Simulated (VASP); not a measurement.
A run of VASP 6.6.1 is set up as follows.

Contents of INCAR:

```
SYSTEM = SnO
PREC     = Accurate       ! precision mode
ENCUT    = 600            ! plane-wave cutoff, eV
EDIFF    = 1E-6           ! SCF threshold, eV
ISMEAR   = -1             ! smearing method
SIGMA    = 0.02           ! smearing width, eV
LREAL    = .False.        ! projectors in reciprocal space
LASPH    = .True.         ! aspherical terms in the spheres
NELM     = 120            ! most SCF steps
ALGO     = Normal         ! electronic algorithm
ISIF     = 2              ! what is computed and relaxed
LWAVE    = .False.        ! write WAVECAR
LCHARG   = .False.        ! write CHGCAR
GGA      = PE             ! functional
NBANDS   = 17             ! bands
GGA_COMPAT= .False.
```

KPOINTS

```
regular mesh
0
Gamma
  8 8 8
  0 0 0
```

The input POSCAR:

```
SnO
1.0
   -0.0679629408      2.5108703740      2.5108703740
    2.5108703740     -0.0679629408      2.5108703740
    2.5108703740      2.5108703740     -0.0679629408
Sn O
1 1
Direct
    0.0000000000      0.0000000000      0.0000000000
    0.5000000000      0.5000000000      0.5000000000
```

Potentials or basis: VASP PAW PBE potentials, release 64 (Sn_d, O).

The run is started by

```sh
$ cat potpaw_PBE.64/Sn_d/POTCAR potpaw_PBE.64/O/POTCAR > POTCAR
$ mpirun -np 1 vasp_std > vasp.out
```

(1) What does it give for the band gap on the k mesh?

(2) Estimate the pressure.

Results:

(1) 0.77 eV (least direct gap 0.86 eV).

(2) 1.3 GPa.

Caveat: the cell differs from its parent crystal (epitaxial 111 strain +1.7%); the structure was generated, so it needn't be the stable form of SnO; semilocal functionals underestimate gaps, and a narrow one can read as zero; spin-orbit coupling is left out, which moves the levels of the heavy elements.

Time and hardware: the PBE single point behind this (2 atoms in its input) took 67 s of wall time on one MPI rank of AMD EPYC 7571. The host was shared with other jobs.
